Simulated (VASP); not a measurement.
**Sn: single point with PBE+D3(BJ)**

Sn:

```
Sn
1.0
    -1.75441    1.75461    2.25419
     1.75441   -1.75461    2.25419
     1.75441    1.75461   -2.25419
Sn
1
Direct
  0.00000 0.00000 0.00000
```

This cell differs from its parent crystal: strain +0.000 along x and y, +0.040 along z.

```yaml
Program: VASP 6.6.1
Task: single point
Functional: PBE
Dispersion: D3(BJ)
Potentials_or_basis: VASP PAW PBE potentials, release 64 (Sn_d)
Cutoff: 520 eV
k_mesh: 24 × 24 × 24
Occupations: gaussian, width 0.15 eV
Spin: no spin polarisation
```

The pressure is -1.8 GPa. The band gap on the k mesh is zero (bands 7 and 8 overlap by 9.53 eV). The dispersion energy per atom is -0.377 eV.

Stress tensor (GPa, compression positive):
```
-1.87  0.00  0.00
 0.00 -1.87  0.00
 0.00  0.00 -1.74
```

Levels at points of the mesh, in eV from the Fermi level:
| k point | band 4 | band 5 | band 6 | band 7 | band 8 | band 9 | band 10 | band 11 |
| --- | --- | --- | --- | --- | --- | --- | --- | --- |
| (0.00, 0.00, 0.00) | -21.55 | -21.48 | -11.01 | 7.40 | 7.59 | 7.59 | 10.66 | 11.63 |
| (0.50, 0.00, 0.00) | -21.45 | -21.43 | -6.77 | -4.54 | 4.89 | 6.15 | 9.35 | 9.74 |
| (0.00, 0.50, 0.00) | -21.45 | -21.43 | -6.77 | -4.54 | 4.89 | 6.15 | 9.35 | 9.74 |
| (0.50, 0.50, 0.00) | -21.45 | -21.40 | -5.38 | -3.83 | 2.17 | 2.80 | 5.83 | 6.13 |
| (0.50, 0.50, 0.50) | -21.41 | -21.41 | -4.04 | -2.94 | 1.22 | 1.23 | 4.46 | 5.09 |

Run time: 5.6 min on 1 thread of Intel(R) Xeon(R) 6975P-C (Granite Rapids), with other jobs on the host, peak memory 0.72 GiB.

Caveat: the cell differs from its parent crystal (strain +0.000 along x and y, +0.040 along z); spin-orbit coupling is left out, which moves the levels of the heavy elements.
